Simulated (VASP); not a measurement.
# Zn (P6_3/mmc) in VASP: a series of runs, part 2 of 2

VASP 6.6.1. Earlier steps stand in the parts before.

### 3 Electric field gradients, PBEsol

INCAR reads:

```
ALGO = Normal
EDIFF = 1E-8
ENCUT = 400
GGA = PS
GGA_COMPAT = False
ISIF = 2
ISMEAR = -1
LASPH = True
LCHARG = False
LEFG = True
LREAL = False
LWAVE = False
NBANDS = 19
NELM = 120
PREC = Accurate
SIGMA = 0.05
```

KPOINTS reads:

```
k-points
0
Gamma
  23 23 11
```

POSCAR reads:

```
Zn
1.0
    2.6700000000      0.0000000000      0.0000000000
   -1.3350000000      2.3122878281      0.0000000000
    0.0000000000      0.0000000000      4.9660000000
Zn
2
Direct
    0.3333333333      0.6666666667      0.2500000000
    0.6666666667      0.3333333333      0.7500000000
```

Potentials or basis: VASP PAW PBE potentials, release 64 (Zn).

Started as:

```
$ cat potpaw_PBE.64/Zn/POTCAR > POTCAR
$ mpirun -np 1 vasp_std > vasp.out
```

OUTCAR:

```text
EDIFF = 1E-8
   ENCUT = 400
   GGA = PS
   ISIF = 2
   ISMEAR = -1
   LASPH = True
   LREAL = False
   NELM = 120
   PREC = Accurate

 ion  position               nearest neighbor table
   1  0.333  0.667  0.250-   2 2.92   2 2.92   2 2.92   2 2.92   2 2.92   2 2.92
   2  0.667  0.333  0.750-   1 2.92   1 2.92   1 2.92   1 2.92   1 2.92   1 2.92

  LATTYP: Found a hexagonal cell.
 ALAT       =     2.6700000000
 C/A-ratio  =     1.8599250936

  Lattice vectors:

 A1 = (   2.6700000000,   0.0000000000,   0.0000000000)
 A2 = (  -1.3350000000,   2.3122878281,   0.0000000000)
 A3 = (   0.0000000000,   0.0000000000,   4.9660000000)

Analysis of symmetry for initial positions (statically):
=====================================================================
 Subroutine PRICEL returns:
 Original cell was already a primitive cell.

 Routine SETGRP: Setting up the symmetry group for a
 hexagonal supercell.

 Subroutine GETGRP returns: Found 24 space group operations
 (whereof 12 operations were pure point group operations)
 out of a pool of 24 trial point group operations.

The static configuration has the point symmetry D_3d.
 The point group associated with its full space group is D_6h.

Analysis of symmetry for dynamics (positions and initial velocities):
=====================================================================
 Subroutine PRICEL returns:
 Original cell was already a primitive cell.

 Routine SETGRP: Setting up the symmetry group for a
 hexagonal supercell.

 Subroutine GETGRP returns: Found 24 space group operations
 (whereof 12 operations were pure point group operations)
[... 159 lines left out ...]
  band No.  band energies     occupation
      1      -7.4717      2.00000
      2      -5.6696      2.00000
      3      -4.9729      2.00000
      4      -4.7450      2.00000
      5      -4.7450      2.00000
      6      -4.6959      2.00000
[... 505 lines left out ...]
      6      -4.5857      2.00000
[... 11 lines left out ...]
     18      20.5880      0.00000
     19      21.5379      0.00000

 [... further k-points ...]

------------------------ aborting loop because EDIFF is reached ----------------------------------------

  FORCE on cell =-STRESS in cart. coord.  units (eV):
  Direction    XX          YY          ZZ          XY          YZ          ZX
  --------------------------------------------------------------------------------------
  -------------------------------------------------------------------------------------
  Total       -1.2866174     -1.2866174     -0.9427607     -0.0000000     -0.0000000      0.0000000
  in kB      -67.2357335    -67.2357335    -49.2665519     -0.0000000     -0.0000000      0.0000000
  external PRESSURE =     -61.2460063 kB  Pullay stress =       0.0000000 kB

 VOLUME and BASIS-vectors are now :
 -----------------------------------------------------------------------------
  energy-cutoff  :      400.00
  volume of cell :       30.66
      direct lattice vectors                 reciprocal lattice vectors
     2.670000000  0.000000000  0.000000000     0.374531835  0.216236056  0.000000000
    -1.335000000  2.312287828  0.000000000     0.000000000  0.432472112  0.000000000
     0.000000000  0.000000000  4.966000000     0.000000000  0.000000000  0.201369311

 POSITION                                       TOTAL-FORCE (eV/Angst)
 -----------------------------------------------------------------------------------
     -0.00000      1.54153      1.24150        -0.000000     -0.000000      0.000000
      1.33500      0.77076      3.72450         0.000000      0.000000      0.000000
 -----------------------------------------------------------------------------------
    total drift:                               -0.000000      0.000000      0.000000

  FREE ENERGIE OF THE ION-ELECTRON SYSTEM (eV)
  ---------------------------------------------------
  free  energy   TOTEN  =        -3.1280898621 eV

  energy  without entropy=       -3.1240272231  energy(sigma->0) =       -3.12605854

 Electric field gradients (V/A^2)
---------------------------------------------------------------------
 ion       V_xx      V_yy      V_zz      V_xy      V_xz      V_yz
---------------------------------------------------------------------
   1     -17.954   -17.957    35.911    -0.002     0.000    -0.000
   2     -17.954   -17.957    35.911    -0.002    -0.000     0.000
---------------------------------------------------------------------

 Electric field gradients after diagonalization (V/A^2)
 (convention: |V_zz| > |V_xx| > |V_yy|)
----------------------------------------------------------------------
 ion       V_xx      V_yy      V_zz     asymmetry (V_yy - V_xx)/ V_zz
----------------------------------------------------------------------
   1     -17.958   -17.953    35.911       0.000
   2     -17.958   -17.953    35.911       0.000
----------------------------------------------------------------------

           NMR quadrupolar parameters

 Cq : quadrupolar parameter    Cq=e*Q*V_zz/h
 eta: asymmetry parameters     (V_yy - V_xx)/ V_zz
 Q  : nuclear electric quadrupole moment in mb (millibarn)
----------------------------------------------------------------------
 ion       Cq(MHz)       eta       Q (mb)
----------------------------------------------------------------------
   1       0.087       0.000       1.000
   2       0.087       0.000       1.000
----------------------------------------------------------------------
```

OSZICAR:

```text
N       E                     dE             d eps       ncg     rms          rms(c)
DAV:   1     0.101776336456E+03    0.10178E+03   -0.10535E+04 13192   0.168E+03
DAV:   2     0.101869612153E+01   -0.10076E+03   -0.97305E+02 12851   0.266E+02
DAV:   3    -0.338978400372E+01   -0.44085E+01   -0.43931E+01 14317   0.634E+01
DAV:   4    -0.341353545686E+01   -0.23751E-01   -0.23747E-01 13953   0.493E+00
DAV:   5    -0.341356524876E+01   -0.29792E-04   -0.29792E-04 14039   0.153E-01    0.406E+00
DAV:   6    -0.314739942410E+01    0.26617E+00   -0.10713E+00 14155   0.218E+01    0.300E+00
DAV:   7    -0.313467930714E+01    0.12720E-01   -0.37507E-02 16353   0.329E+00    0.157E+00
DAV:   8    -0.312812228201E+01    0.65570E-02   -0.19709E-03 17397   0.618E-01    0.518E-02
DAV:   9    -0.312808569916E+01    0.36583E-04   -0.22116E-04 17482   0.195E-01    0.364E-02
DAV:  10    -0.312809029640E+01   -0.45972E-05   -0.19523E-05 13408   0.373E-02    0.295E-03
DAV:  11    -0.312809009352E+01    0.20288E-06   -0.55085E-07 14594   0.128E-02    0.193E-03
DAV:  12    -0.312808986097E+01    0.23255E-06   -0.15890E-08 11866   0.202E-03    0.227E-04
DAV:  13    -0.312808986210E+01   -0.11291E-08   -0.33688E-09  7300   0.681E-04
   1 F= -.31280899E+01 E0= -.31260585E+01  d E =-.406264E-02
```

Run time: 3.7 min. Hardware: 1 thread of Intel Xeon 8481C, shared host; peak memory 0.22 GiB.

What came out:

```
Free energy                             : -3.1281 eV
Pressure                                : -6.1 GPa
Band gap on the k mesh                  : zero (bands 12 and 13 overlap by 4.66 eV)
Largest electric field gradient by atom : Zn +35.9 V/Å²
```

Stress tensor (GPa, compression positive):
```
-6.72  0.00  0.00
 0.00 -6.72  0.00
 0.00  0.00 -4.93
```

Levels at points of the mesh, in eV from the Fermi level:
| k point | band 9 | band 10 | band 11 | band 12 | band 13 | band 14 | band 15 | band 16 |
| --- | --- | --- | --- | --- | --- | --- | --- | --- |
| (0.00, 0.00, 0.00) | -7.27 | -7.06 | -7.06 | -3.64 | -3.08 | 13.45 | 17.09 | 17.31 |

Electric field gradients, principal values (V/Å²):
| atom | least | middle | greatest (by size) |
| --- | --- | --- | --- |
| 1 Zn | -17.953 | -17.958 | 35.911 |
| 2 Zn | -17.953 | -17.958 | 35.911 |

Caveat: the cell stands under tension; without QUAD_EFG the Cq values of the log hold for a quadrupole moment of 1 mb, not for the nuclei; the PAW data sets were made with another functional, which shifts forces and pressure a little.

### 4 Electric field gradients, LDA

INCAR reads:

```
SYSTEM = Zn
ALGO = Normal
EDIFF = 1E-8
ENCUT = 400
GGA_COMPAT = .False.
ISIF = 2
ISMEAR = -1
LASPH = .True.
LCHARG = .False.
LEFG = .True.
LREAL = .False.
LWAVE = .False.
NBANDS = 19
NELM = 120
PREC = Accurate
SIGMA = 0.05
```

KPOINTS reads:

```
k-points
0
Gamma
  14 14 7
  0 0 0
```

POSCAR is that of step 3.

Potentials or basis: VASP PAW LDA potentials, release 64 (Zn).

Started as:

```
$ cat potpaw_LDA.64/Zn/POTCAR > POTCAR
$ mpirun -np 1 vasp_std > vasp.out
```

OUTCAR:

```text
SYSTEM = Zn
   EDIFF = 1E-8
   ENCUT = 400
   ISIF = 2
   ISMEAR = -1
   LASPH = .True.
   LREAL = .False.
   NELM = 120
   PREC = Accurate

 ion  position               nearest neighbor table
   1  0.333  0.667  0.250-   2 2.92   2 2.92   2 2.92   2 2.92   2 2.92   2 2.92
   2  0.667  0.333  0.750-   1 2.92   1 2.92   1 2.92   1 2.92   1 2.92   1 2.92

  LATTYP: Found a hexagonal cell.
 ALAT       =     2.6700000000
 C/A-ratio  =     1.8599250936

  Lattice vectors:

 A1 = (   2.6700000000,   0.0000000000,   0.0000000000)
 A2 = (  -1.3350000000,   2.3122878281,   0.0000000000)
 A3 = (   0.0000000000,   0.0000000000,   4.9660000000)

Analysis of symmetry for initial positions (statically):
=====================================================================
 Subroutine PRICEL returns:
 Original cell was already a primitive cell.

 Routine SETGRP: Setting up the symmetry group for a
 hexagonal supercell.

 Subroutine GETGRP returns: Found 24 space group operations
 (whereof 12 operations were pure point group operations)
 out of a pool of 24 trial point group operations.

The static configuration has the point symmetry D_3d.
 The point group associated with its full space group is D_6h.

Analysis of symmetry for dynamics (positions and initial velocities):
=====================================================================
 Subroutine PRICEL returns:
 Original cell was already a primitive cell.

 Routine SETGRP: Setting up the symmetry group for a
 hexagonal supercell.

 Subroutine GETGRP returns: Found 24 space group operations
 (whereof 12 operations were pure point group operations)
 out of a pool of 24 trial point group operations.

The dynamic configuration has the point symmetry D_3d.
 The point group associated with its full space group is D_6h.

 Subroutine INISYM returns: Found 24 space group operations
 (whereof 12 operations are pure point group operations),
 and found     1 'primitive' translations

----------------------------------------------------------------------------------------

                                     Primitive cell

  volume of cell :      30.6591

  direct lattice vectors                    reciprocal lattice vectors
     2.670000000  0.000000000  0.000000000     0.374531835  0.216236056  0.000000000
    -1.335000000  2.312287828  0.000000000     0.000000000  0.432472112  0.000000000
     0.000000000  0.000000000  4.966000000     0.000000000  0.000000000  0.201369311

  length of vectors
     2.670000000  2.670000000  4.966000000     0.432472112  0.432472112  0.201369311

  position of ions in fractional coordinates (direct lattice)
     0.333333333  0.666666667  0.250000000
     0.666666667  0.333333333  0.750000000

  ion indices of the primitive-cell ions
   primitive index   ion index
                 1           1
                 2           2

----------------------------------------------------------------------------------------

 KPOINTS: k-points

Automatic generation of k-mesh.
 Grid dimensions read from file:
[... 71 lines left out ...]
   ISIF   =      2    stress and relaxation
   ISYM   =      2    0-nonsym 1-usesym 2-fastsym
   POTIM  = 0.5000    time-step for ionic-motion
   TEBEG  =    0.0;   TEEND  =   0.0 temperature during run
   PSTRESS=    0.0 pullay stress
   NELECT =      24.0000    total number of electrons
   NUPDOWN=      -1.0000    fix difference up-down
   EMIN   =  10.00;   EMAX   =-10.00  energy-range for DOS
   EFERMI =   0.00;   METHOD = LEGACY
   ISMEAR =    -1;   SIGMA  =   0.05  broadening in eV -4-tet -1-fermi 0-gaus
   EFERMI_NEDOS =   21; number of points for ismear=-14 and -15
   IALGO  =     38    algorithm
   IMIX   =      4    mixing-type and parameters
     AMIX     =   0.40;   BMIX     =  1.00
     AMIX_MAG =   1.60;   BMIX_MAG =  1.00
  volume/ion in A,a.u.               =      15.33       103.45
  Fermi-wavevector in a.u.,A,eV,Ry     =   1.508778  2.851177 30.972445  2.276410
  Thomas-Fermi vector in A             =   2.619187
   LORBIT       =      0    0 simple, 1 ext, 2 COOP (PROOUT), +10 PAW based schemes
   GGA     = CA    functional components
   LHFCALC =     F    Hartree Fock is set to
   AEXX    =    0.0000 exact exchange contribution
   IVDW    =     0    specifies the selected vdW correction
   LEPSILON=     F    determine dielectric tensor
   LRPA    =     F    only Hartree local field effects (RPA)
 non-spin polarized calculation
  energy-cutoff  :      400.00
  volume of cell :       30.66
 maximum number of plane-waves:       580
 NGX is ok and might be reduce to    18

 number of electron      24.0000023 magnetization

 Free energy of the ion-electron system (eV)
  ---------------------------------------------------
  ext. energy  EPLUGINS =         0.00000000
  ---------------------------------------------------
  free energy    TOTEN  =        -3.64449989 eV

  energy without entropy =       -3.63938342  energy(sigma->0) =       -3.64194165

 E-fermi :   2.7874     XC(G=0): -11.8445

 val. band max:        2.7559796967   @ k =   0.3571   0.1429   0.1429
 cond. band min:       2.7899167800   @ k =   0.2143   0.1429   0.0000
 fundamental gap:      0.0339370833
 Fermi energy:         2.7874264762

 k-point     1 :       0.0000    0.0000    0.0000
  band No.  band energies     occupation
      1      -7.5223      2.00000
      2      -5.8189      2.00000
      3      -5.1437      2.00000
      4      -4.9158      2.00000
      5      -4.9158      2.00000
      6      -4.8672      2.00000
[... 505 lines left out ...]
      6      -4.9105      2.00000
[... 11 lines left out ...]
     18       9.8880      0.00000
     19      12.0875      0.00000

 [... further k-points ...]

------------------------ aborting loop because EDIFF is reached ----------------------------------------

  FORCE on cell =-STRESS in cart. coord.  units (eV):
  Direction    XX          YY          ZZ          XY          YZ          ZX
  --------------------------------------------------------------------------------------
  -------------------------------------------------------------------------------------
  Total       -1.8914197     -1.8914197     -1.5767576      0.0000000     -0.0000000      0.0000000
  in kB      -98.8413412    -98.8413412    -82.3978062      0.0000000     -0.0000000      0.0000000
  external PRESSURE =     -93.3601628 kB  Pullay stress =       0.0000000 kB

 VOLUME and BASIS-vectors are now :
 -----------------------------------------------------------------------------
  energy-cutoff  :      400.00
  volume of cell :       30.66
      direct lattice vectors                 reciprocal lattice vectors
     2.670000000  0.000000000  0.000000000     0.374531835  0.216236056  0.000000000
    -1.335000000  2.312287828  0.000000000     0.000000000  0.432472112  0.000000000
     0.000000000  0.000000000  4.966000000     0.000000000  0.000000000  0.201369311

 POSITION                                       TOTAL-FORCE (eV/Angst)
 -----------------------------------------------------------------------------------
     -0.00000      1.54153      1.24150         0.000000      0.000000     -0.000000
      1.33500      0.77076      3.72450        -0.000000     -0.000000      0.000000
 -----------------------------------------------------------------------------------
    total drift:                               -0.000000      0.000000      0.000000

  FREE ENERGIE OF THE ION-ELECTRON SYSTEM (eV)
  ---------------------------------------------------
  free  energy   TOTEN  =        -3.6444998904 eV

  energy  without entropy=       -3.6393834151  energy(sigma->0) =       -3.64194165

 Electric field gradients (V/A^2)
---------------------------------------------------------------------
 ion       V_xx      V_yy      V_zz      V_xy      V_xz      V_yz
---------------------------------------------------------------------
   1     -19.956   -19.959    39.915    -0.002     0.000    -0.000
   2     -19.956   -19.959    39.915    -0.002    -0.000     0.000
---------------------------------------------------------------------

 Electric field gradients after diagonalization (V/A^2)
 (convention: |V_zz| > |V_xx| > |V_yy|)
----------------------------------------------------------------------
 ion       V_xx      V_yy      V_zz     asymmetry (V_yy - V_xx)/ V_zz
----------------------------------------------------------------------
   1     -19.960   -19.955    39.915       0.000
   2     -19.960   -19.955    39.915       0.000
----------------------------------------------------------------------

           NMR quadrupolar parameters

 Cq : quadrupolar parameter    Cq=e*Q*V_zz/h
 eta: asymmetry parameters     (V_yy - V_xx)/ V_zz
 Q  : nuclear electric quadrupole moment in mb (millibarn)
----------------------------------------------------------------------
 ion       Cq(MHz)       eta       Q (mb)
----------------------------------------------------------------------
   1       0.097       0.000       1.000
   2       0.097       0.000       1.000
----------------------------------------------------------------------
```

OSZICAR:

```text
N       E                     dE             d eps       ncg     rms          rms(c)
DAV:   1     0.102454931419E+03    0.10245E+03   -0.10587E+04  3768   0.168E+03
DAV:   2     0.685351249337E+00   -0.10177E+03   -0.98408E+02  3669   0.268E+02
DAV:   3    -0.387143315701E+01   -0.45568E+01   -0.45407E+01  4097   0.646E+01
DAV:   4    -0.389661564992E+01   -0.25182E-01   -0.25178E-01  4009   0.505E+00
DAV:   5    -0.389665132179E+01   -0.35672E-04   -0.35672E-04  4018   0.168E-01    0.393E+00
DAV:   6    -0.366917368321E+01    0.22748E+00   -0.85361E-01  4038   0.194E+01    0.296E+00
DAV:   7    -0.365268490171E+01    0.16489E-01   -0.34376E-02  4593   0.311E+00    0.152E+00
DAV:   8    -0.364452270779E+01    0.81622E-02   -0.29941E-03  4928   0.689E-01    0.467E-02
DAV:   9    -0.364449624019E+01    0.26468E-04   -0.25133E-04  4718   0.182E-01    0.334E-02
DAV:  10    -0.364449995960E+01   -0.37194E-05   -0.14703E-05  3888   0.294E-02    0.271E-03
DAV:  11    -0.364449989064E+01    0.68952E-07   -0.78317E-07  4123   0.142E-02    0.184E-03
DAV:  12    -0.364449989043E+01    0.21191E-09   -0.14883E-08  3375   0.120E-03
   1 F= -.36444999E+01 E0= -.36419417E+01  d E =-.511648E-02
```

stdout:

```text
POSCAR found type information on POSCAR Zn
 POSCAR found :  1 types and       2 ions
 scaLAPACK will be used
 LDA part: xc-table for (Slater(with rela. corr.)+CA(PZ))
 , standard interpolation
 POSCAR, INCAR and KPOINTS ok, starting setup
 FFT: planning ... GRIDC
 FFT: planning ... GRID_SOFT
 FFT: planning ... GRID
 WAVECAR not read
 entering main loop
ion   1

ion   2
```

Wall time 23 s (1 thread of Intel Xeon 8481C, shared host); peak memory 0.14 GiB.

Results:

| Property | Result |
| --- | --- |
| Free energy | -3.6445 eV |
| Pressure | -9.3 GPa |
| Band gap on the k mesh | zero (bands 12 and 13 overlap by 4.51 eV) |
| Largest electric field gradient by atom | Zn +39.9 V/Å² |

Stress tensor (GPa, compression positive):
```
-9.88  0.00  0.00
 0.00 -9.88  0.00
 0.00  0.00 -8.24
```

Electric field gradients, principal values (V/Å²):
| atom | least | middle | greatest (by size) |
| --- | --- | --- | --- |
| 1 Zn | -19.955 | -19.960 | 39.915 |
| 2 Zn | -19.955 | -19.960 | 39.915 |

Caveat: the cell stands under tension; without QUAD_EFG the Cq values of the log hold for a quadrupole moment of 1 mb, not for the nuclei.

### 5 Summary

| level | potentials or basis | k mesh | gap on the mesh (eV) | pressure (GPa) |
| --- | --- | --- | --- | --- |
| PBEsol | VASP PAW PBE potentials, release 64 (Zn) | 14 × 14 × 7 | none | -6.1 |
| PBEsol | VASP PAW PBE potentials, release 64 (Zn) | 23 × 23 × 11 | none | -6.1 |
| LDA | VASP PAW LDA potentials, release 64 (Zn) | 14 × 14 × 7 | none | -9.3 |

Alike in all rows: task electric field gradients; no spin polarisation; cell as given; cutoff (eV) 400; smearing fermi-dirac 0.05 eV.

Caveats: the cell stands under tension; the PAW data sets were made with another functional, which shifts forces and pressure a little (at least some runs).

Total energies depend on the potentials used, so only differences within one code and one set of settings carry meaning.

The gap in the log of VASP goes by the Fermi energy; the results here count the filled bands.